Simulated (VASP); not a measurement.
# V2Co (Fd-3m) in VASP: a series of runs

The runs below take V2Co through single point, relaxation of cell and atoms, with PBE.

Program: VASP 6.6.1. These are calculated values, not measurements. Logs are shortened: lines on timing, memory, paths and dates and some standing lists are left out, and cuts for length are marked.

### 1 The cell of the first run

The structure is cubic, space group Fd-3m (No. 227). The conventional cell has a = 6.716 Å, b = 6.716 Å, c = 6.716 Å, α = 90.00°, β = 90.00°, γ = 90.00°. V (site symmetry -3m) has 6 V at 2.37 Å and 6 Co at 2.78 Å within 3.1 Å. Within 3.7 Å of Co (site symmetry -43m) lie 12 V at 2.78 Å and 4 Co at 2.91 Å.

### 2 Single point, PBE

The input, INCAR:

```
ALGO     = Normal         # electronic algorithm
EDIFF    = 1E-6           # SCF threshold, eV
ENCUT    = 520            # plane-wave cutoff, eV
GGA      = PE             # functional
ISIF     = 2              # what is computed and relaxed
ISMEAR   = 0              # smearing method
LASPH    = True           # aspherical terms in the spheres
LCHARG   = False          # write CHGCAR
LREAL    = False          # projectors in reciprocal space
LWAVE    = False          # write WAVECAR
NBANDS   = 44             # bands
NELM     = 60             # most SCF steps
PREC     = Accurate       # precision mode
SIGMA    = 0.1            # smearing width, eV
```

The input, KPOINTS:

```
k-points
0
Gamma
  4 4 4
```

The input, POSCAR:

```
V2Co
1.0
    0.0000000000      3.3578944822      3.3578944822
    3.3578944822      0.0000000000      3.3578944822
    3.3578944822      3.3578944822      0.0000000000
V Co
4 2
Direct
    0.6250000000      0.6250000000      0.6250000000
    0.1250000000      0.6250000000      0.6250000000
    0.6250000000      0.6250000000      0.1250000000
    0.6250000000      0.1250000000      0.6250000000
    0.0000000000      0.0000000000      0.0000000000
    0.2500000000      0.2500000000      0.2500000000
```

Potentials or basis: VASP PAW PBE potentials, release 64 (V_sv, Co).

On the command line:

```console
$ cat potpaw_PBE.64/V_sv/POTCAR potpaw_PBE.64/Co/POTCAR > POTCAR
$ mpirun -np 1 vasp_std > vasp.out
```

OUTCAR:

```text
EDIFF = 1E-6
   ENCUT = 520
   GGA = PE
   ISIF = 2
   ISMEAR = 0
   LASPH = True
   LREAL = False
   NELM = 60
   PREC = Accurate

 ion  position               nearest neighbor table
   1  0.625  0.625  0.625-   2 2.37   3 2.37   4 2.37   3 2.37   4 2.37   2 2.37   6 2.78   5 2.78
                             6 2.78   5 2.78   6 2.78   5 2.78
   2  0.125  0.625  0.625-   1 2.37   3 2.37   4 2.37   1 2.37   3 2.37   4 2.37   6 2.78   5 2.78
                             5 2.78   6 2.78   5 2.78   6 2.78
   3  0.625  0.625  0.125-   1 2.37   1 2.37   2 2.37   4 2.37   4 2.37   2 2.37   6 2.78   5 2.78
                             6 2.78   5 2.78   6 2.78   5 2.78
   4  0.625  0.125  0.625-   1 2.37   3 2.37   1 2.37   2 2.37   3 2.37   2 2.37   6 2.78   5 2.78
                             6 2.78   5 2.78   6 2.78   5 2.78
   5  0.000  0.000  0.000-   3 2.78   3 2.78   2 2.78   4 2.78   2 2.78   1 2.78   1 2.78   4 2.78
                             1 2.78   2 2.78   3 2.78   4 2.78   6 2.91   6 2.91   6 2.91   6 2.91
   6  0.250  0.250  0.250-   2 2.78   4 2.78   3 2.78   3 2.78   2 2.78   3 2.78   1 2.78   2 2.78
                             4 2.78   1 2.78   1 2.78   4 2.78   5 2.91   5 2.91   5 2.91   5 2.91

  LATTYP: Found a face centered cubic cell.
 ALAT       =     6.7157889644

  Lattice vectors:

 A1 = (   0.0000000000,   3.3578944822,   3.3578944822)
 A2 = (   3.3578944822,   0.0000000000,   3.3578944822)
 A3 = (   3.3578944822,   3.3578944822,   0.0000000000)

Analysis of symmetry for initial positions (statically):
=====================================================================
 Subroutine PRICEL returns:
 Original cell was already a primitive cell.

 Routine SETGRP: Setting up the symmetry group for a
 face centered cubic supercell.

 Subroutine GETGRP returns: Found 48 space group operations
 (whereof 24 operations were pure point group operations)
 out of a pool of 48 trial point group operations.

The static configuration has the point symmetry T_d .
 The point group associated with its full space group is O_h .

Analysis of symmetry for dynamics (positions and initial velocities):
=====================================================================
 Subroutine PRICEL returns:
 Original cell was already a primitive cell.

 Routine SETGRP: Setting up the symmetry group for a
 face centered cubic supercell.

 Subroutine GETGRP returns: Found 48 space group operations
 (whereof 24 operations were pure point group operations)
 out of a pool of 48 trial point group operations.

The dynamic configuration has the point symmetry T_d .
 The point group associated with its full space group is O_h .

 Subroutine INISYM returns: Found 48 space group operations
 (whereof 24 operations are pure point group operations),
 and found     1 'primitive' translations

----------------------------------------------------------------------------------------

                                     Primitive cell

  volume of cell :      75.7236

  direct lattice vectors                    reciprocal lattice vectors
     0.000000000  3.357894482  3.357894482    -0.148902833  0.148902833  0.148902833
     3.357894482  0.000000000  3.357894482     0.148902833 -0.148902833  0.148902833
     3.357894482  3.357894482  0.000000000     0.148902833  0.148902833 -0.148902833

  length of vectors
     4.748779918  4.748779918  4.748779918     0.257907271  0.257907271  0.257907271

  position of ions in fractional coordinates (direct lattice)
     0.625000000  0.625000000  0.625000000
     0.125000000  0.625000000  0.625000000
     0.625000000  0.625000000  0.125000000
     0.625000000  0.125000000  0.625000000
     0.000000000  0.000000000  0.000000000
     0.250000000  0.250000000  0.250000000

  ion indices of the primitive-cell ions
   primitive index   ion index
                 1           1
                 2           2
                 3           3
                 4           4
                 5           5
                 6           6

----------------------------------------------------------------------------------------

 KPOINTS: k-points

Automatic generation of k-mesh.
 Grid dimensions read from file:
 generate k-points for:    4    4    4

 Generating k-lattice:

  Cartesian coordinates                     Fractional coordinates (reciprocal lattice)
    -0.037225708  0.037225708  0.037225708     0.250000000  0.000000000  0.000000000
     0.037225708 -0.037225708  0.037225708     0.000000000  0.250000000  0.000000000
     0.037225708  0.037225708 -0.037225708     0.000000000  0.000000000  0.250000000

  Length of vectors
     0.064476818  0.064476818  0.064476818

  Shift w.r.t. Gamma in fractional coordinates (k-lattice)
     0.000000000  0.000000000  0.000000000

 Subroutine IBZKPT returns following result:
 ===========================================

 Found      8 irreducible k-points:

 Following reciprocal coordinates:
            Coordinates               Weight
  0.000000  0.000000  0.000000      1.000000
  0.250000  0.000000  0.000000      8.000000
  0.500000  0.000000  0.000000      4.000000
  0.250000  0.250000  0.000000      6.000000
  0.500000  0.250000  0.000000     24.000000
 -0.250000  0.250000  0.000000     12.000000
  0.500000  0.500000  0.000000      3.000000
 -0.250000  0.500000  0.250000      6.000000
   k-points           NKPTS =      8   k-points in BZ     NKDIM =      8   number of bands    NBANDS=     44
   number of dos      NEDOS =    301   number of ions     NIONS =      6
   total plane-waves  NPLWV =  46656
   dimension x,y,z NGX =    36 NGY =   36 NGZ =   36
   dimension x,y,z NGXF=    72 NGYF=   72 NGZF=   72
   ions per type =               4   2
   NGX,Y,Z   is equivalent  to a cutoff of  12.60, 12.60, 12.60 a.u.
   NGXF,Y,Z  is equivalent  to a cutoff of  25.21, 25.21, 25.21 a.u.
 SYSTEM =  unknown system
   PREC   = accura    normal or accurate (medium, high low for compatibility)
   ISTART =      0    job   : 0-new  1-cont  2-samecut
   ICHARG =      2    charge: 1-file 2-atom 10-const
   ISPIN  =      1    spin polarized calculation?
   LNONCOLLINEAR =      F non collinear calculations
   LSORBIT =      F    spin-orbit coupling
   LASPH  =      T    aspherical Exc in radial PAW
   ENCUT  =  520.0 eV  38.22 Ry    6.18 a.u.   8.83  8.83  8.83*2*pi/ulx,y,z
   NELM   =     60;   NELMIN=  2; NELMDL= -5     # of ELM steps
   EDIFF  = 0.1E-05   stopping-criterion for ELM
   LREAL  =      F    real-space projection
   EDIFFG = 0.1E-04   stopping-criterion for IOM
   NSW    =      0    number of steps for IOM
   IBRION =     -1    ionic relax: 0-MD 1-quasi-New 2-CG
   NFREE  =      0    steps in history (QN), initial steepest desc. (CG)
   ISIF   =      2    stress and relaxation
   ISYM   =      2    0-nonsym 1-usesym 2-fastsym
   POTIM  = 0.5000    time-step for ionic-motion
   TEBEG  =    0.0;   TEEND  =   0.0 temperature during run
   PSTRESS=    0.0 pullay stress
   NELECT =      70.0000    total number of electrons
   NUPDOWN=      -1.0000    fix difference up-down
   EMIN   =  10.00;   EMAX   =-10.00  energy-range for DOS
   EFERMI =   0.00;   METHOD = LEGACY
   ISMEAR =     0;   SIGMA  =   0.10  broadening in eV -4-tet -1-fermi 0-gaus
   EFERMI_NEDOS =   21; number of points for ismear=-14 and -15
   IALGO  =     38    algorithm
   IMIX   =      4    mixing-type and parameters
     AMIX     =   0.40;   BMIX     =  1.00
     AMIX_MAG =   1.60;   BMIX_MAG =  1.00
  volume/ion in A,a.u.               =      12.62        85.17
  Fermi-wavevector in a.u.,A,eV,Ry     =   1.594767  3.013672 34.603433  2.543281
  Thomas-Fermi vector in A             =   2.692790
   LORBIT       =      0    0 simple, 1 ext, 2 COOP (PROOUT), +10 PAW based schemes
   GGA     = PE    functional components
   LHFCALC =     F    Hartree Fock is set to
   AEXX    =    0.0000 exact exchange contribution
   IVDW    =     0    specifies the selected vdW correction
   LEPSILON=     F    determine dielectric tensor
   LRPA    =     F    only Hartree local field effects (RPA)
 non-spin polarized calculation
 Gauss-broadening in eV      SIGMA  =   0.10
  energy-cutoff  :      520.00
  volume of cell :       75.72
 maximum number of plane-waves:      2085
   NGX = 17   NGY = 17   NGZ = 17

 number of electron      70.0000025 magnetization

 Free energy of the ion-electron system (eV)
  ---------------------------------------------------
  ext. energy  EPLUGINS =         0.00000000
  ---------------------------------------------------
  free energy    TOTEN  =       -48.67306423 eV

  energy without entropy =      -48.64948534  energy(sigma->0) =      -48.66127478

 E-fermi :   9.7546     XC(G=0): -12.9776

 val. band max:        9.7481433613   @ k =   0.5000   0.0000   0.0000
 cond. band min:       9.8353146328   @ k =  -0.2500   0.2500   0.0000
 fundamental gap:      0.0871712716
 Fermi energy:         9.7546087496

 k-point     1 :       0.0000    0.0000    0.0000
  band No.  band energies     occupation
      1     -54.2524      2.00000
      2     -53.8110      2.00000
      3     -53.8110      2.00000
      4     -53.8110      2.00000
      5     -29.2223      2.00000
      6     -28.3650      2.00000
[... 36 lines left out ...]
     43      12.6634      0.00000
     44      12.6634      0.00000

 k-point     2 :       0.2500    0.0000    0.0000
  band No.  band energies     occupation
      1     -54.2076      2.00000
      2     -53.8591      2.00000
      3     -53.8112      2.00000
      4     -53.8112      2.00000
      5     -29.0507      2.00000
      6     -28.3013      2.00000
[... 36 lines left out ...]
     43      12.1068      0.00000
     44      12.6042      0.00000

 k-point     3 :       0.5000    0.0000    0.0000
  band No.  band energies     occupation
      1     -54.1447      2.00000
      2     -53.9252      2.00000
      3     -53.8115      2.00000
      4     -53.8115      2.00000
      5     -28.8657      2.00000
      6     -28.2420      2.00000
[... 224 lines left out ...]
     43      11.2958      0.00000
     44      11.2958      0.00000

 k-point     8 :      -0.2500    0.5000    0.2500
  band No.  band energies     occupation
      1     -54.0357      2.00000
      2     -54.0357      2.00000
      3     -53.8120      2.00000
      4     -53.8120      2.00000
      5     -28.4493      2.00000
      6     -28.4493      2.00000
[... 36 lines left out ...]
     43      11.5905      0.00000
     44      11.5905      0.00000

------------------------ aborting loop because EDIFF is reached ----------------------------------------

  FORCE on cell =-STRESS in cart. coord.  units (eV):
  Direction    XX          YY          ZZ          XY          YZ          ZX
  --------------------------------------------------------------------------------------
  -------------------------------------------------------------------------------------
  Total        0.4143711      0.4143711      0.4143711      0.0000000     -0.0000000      0.0000000
  in kB        8.7673617      8.7673617      8.7673617      0.0000000     -0.0000000      0.0000000
  external PRESSURE =       8.7673617 kB  Pullay stress =       0.0000000 kB

 VOLUME and BASIS-vectors are now :
 -----------------------------------------------------------------------------
  energy-cutoff  :      520.00
  volume of cell :       75.72
      direct lattice vectors                 reciprocal lattice vectors
     0.000000000  3.357894482  3.357894482    -0.148902833  0.148902833  0.148902833
     3.357894482  0.000000000  3.357894482     0.148902833 -0.148902833  0.148902833
     3.357894482  3.357894482  0.000000000     0.148902833  0.148902833 -0.148902833

 POSITION                                       TOTAL-FORCE (eV/Angst)
 -----------------------------------------------------------------------------------
      4.19737      4.19737      4.19737         0.000000      0.000000      0.000000
      4.19737      2.51842      2.51842         0.000000      0.000000      0.000000
      2.51842      2.51842      4.19737         0.000000      0.000000      0.000000
      2.51842      4.19737      2.51842         0.000000      0.000000      0.000000
      0.00000      0.00000      0.00000        -0.000000     -0.000000     -0.000000
      1.67895      1.67895      1.67895         0.000000      0.000000      0.000000
 -----------------------------------------------------------------------------------
    total drift:                                0.000000      0.000000      0.000000

  FREE ENERGIE OF THE ION-ELECTRON SYSTEM (eV)
  ---------------------------------------------------
  free  energy   TOTEN  =       -48.6730642264 eV

  energy  without entropy=      -48.6494853367  energy(sigma->0) =      -48.66127478
```

It took 88 s on 1 thread of Oxide Virtual Turin-like, shared host; peak memory 0.17 GiB.

What came out:

| Property | Result |
| --- | --- |
| Free energy | -48.6731 eV |
| Pressure | 0.9 GPa |
| Band gap on the k mesh | zero (bands 35 and 36 overlap by 0.61 eV) |

Levels at points of the mesh, in eV from the Fermi level:
| k point | band 31 | band 32 | band 33 | band 34 | band 35 | band 36 | band 37 | band 38 | band 39 | band 40 |
| --- | --- | --- | --- | --- | --- | --- | --- | --- | --- | --- |
| (0.00, 0.00, 0.00) | -1.27 | -0.44 | -0.44 | -0.44 | -0.41 | -0.41 | 2.41 | 2.41 | 2.41 | 2.87 |
| (0.50, 0.00, 0.00) | -0.97 | -0.73 | -0.73 | -0.60 | -0.01 | 0.50 | 0.50 | 0.71 | 0.71 | 0.84 |
| (0.50, 0.50, 0.00) | -0.69 | -0.69 | -0.47 | -0.47 | 0.11 | 0.11 | 0.59 | 0.59 | 1.07 | 1.07 |

Caveat: the k points lie up to 0.41 Å⁻¹ apart, too coarse for converged energies and pressures of a metal; the run has no spin polarisation. Spin polarisation is off, so any magnetic state and its effect on volume and gap are missing.

[end of part 1 of 2]

The gap in the log of VASP goes by the Fermi energy; the results here count the filled bands.